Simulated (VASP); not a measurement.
Here is a VASP 6.6.1 calculation.

INCAR

```
ALGO = Normal ; EDIFF = 1E-7
ENCUT = 520 ; GGA = PE
ISIF = 2 ; ISMEAR = 0
ISPIN = 2 ; LASPH = True
LCHARG = False ; LMAXMIX = 4
LORBIT = 11 ; LREAL = False
LWAVE = False ; MAGMOM = 1 0 0 0 0
NBANDS = 24 ; NELM = 150
PREC = Accurate ; SIGMA = 0.1
```

Contents of KPOINTS:

```
k-points
0
Gamma
  6 6 6
```

POSCAR

```
TiB4
1.0
    1.5558650676     -4.3695206651      0.0000000000
    1.5558650676      4.3695206651      0.0000000000
    0.0000000000      0.0000000000      3.0641072848
Ti B
1 4
Direct
    0.0000000000      0.0000000000      0.0000000000
    0.5959197490      0.4040802510      0.5000000000
    0.2988170923      0.7011829077      0.0000000000
    0.7011829077      0.2988170923      0.0000000000
    0.4040802510      0.5959197490      0.5000000000
```

Potentials or basis: VASP PAW PBE potentials, release 64 (Ti_sv, B).

Command:

```sh
$ cat potpaw_PBE.64/Ti_sv/POTCAR potpaw_PBE.64/B/POTCAR > POTCAR
$ mpirun -np 1 vasp_std > vasp.out
```

Question: Estimate the net moment.

Answer: 0.00 μB per cell.

Question: What does it give for the band gap on the k mesh?

Answer: Zero (filled and empty bands overlap).

Question: What does it give for the largest force?

Answer: 0.060 eV/Å.

Stress tensor (GPa, compression positive):
```
 1.04  0.00  0.00
 0.00 -0.67  0.00
 0.00  0.00 -0.49
```

Cost: the PBE single point behind this (5 atoms in its input) took 3.3 min of wall time on one MPI rank of Intel Xeon Platinum 8488C (Sapphire Rapids). The host was shared with other jobs, which can slow a run.
